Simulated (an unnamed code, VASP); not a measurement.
Two plane-wave programs on AlP

The input INCAR:

```
PREC = Accurate ; ENCUT = 400
EDIFF = 1E-6 ; ISMEAR = 0
SIGMA = 0.02 ; LREAL = F
LASPH = T ; NELM = 120
ALGO = Normal ; ISIF = 2
LWAVE = F ; LCHARG = F
LDIPOL = T ; IDIPOL = 3
DIPOL = 0.5 0.5 0.500 ; GGA = PE
NBANDS = 11 ; GGA_COMPAT = F
NELMDL = -8
```

File KPOINTS:

```
regular mesh
0
Gamma
  9 9 1
```

File POSCAR:

```
AlP
1.0
    3.6930000000      0.0000000000      0.0000000000
   -1.8465000000      3.1982318162      0.0000000000
    0.0000000000      0.0000000000     28.0000000000
Al P
1 1
Direct
    0.3333333333      0.6666666667      0.5000000000
    0.6666666667      0.3333333333      0.5000000000
```

Input for the unnamed code:

```yaml
crystal:
  lattice:
    - [3.693, 0.0, 0.0]
    - [-1.8465, 3.1982318162, 0.0]
    - [0.0, 0.0, 28.0]
  atoms:
    - { symbol: Al, position: [0.3333333333, 0.6666666667, 0.5] }
    - { symbol: P, position: [0.6666666667, 0.3333333333, 0.5] }
  periodic: [true, true, false]
basis:
  ecutwfc: 420
kpoints:
  mp_grid: { grid: [9, 9, 1] }
hamiltonian:
  xc: pbe
  pseudopotentials: { kind: paw, paw: { folder: soft_1 } }
scf:
  occupations: { method: gaussian, width: 0.02 }
output:
  forces: true
  stress: true
  eigenvalues: true
```

Alike in both runs: task single point; functional PBE; k mesh 9 × 9 × 1; occupations gaussian, width 0.02 eV; no spin polarisation.

```csv
,VASP,unnamed code
version,VASP 6.6.1,unnamed code
potentials or method,"VASP PAW PBE potentials, release 64 (Al, P), cutoff 400 eV","scalar-relativistic, plane waves, PAW"
valence electrons in the cell,8,8
```

|  | VASP | unnamed code | unnamed code less VASP |
| --- | --- | --- | --- |
| gap on the k mesh at the Fermi level (eV) | 2.78 | 2.78 | -0.001 |
| least direct gap on the mesh (eV) | 2.89 | 2.89 | 0.000 |

Time and hardware:

- unnamed code: 4.9 s of wall time on 1 thread of an Arm Neoverse V2, started by `dft run input.yaml --threads 1 --pin off --max-ram 3072MiB --backend cpu --events-out ev --progress --plain --runs-dir out`.

Each run was timed once on a host shared with other jobs, which can slow it. A run may also have computed things that aren't shown. The unnamed code was a development build. These times show the scale of the cost.
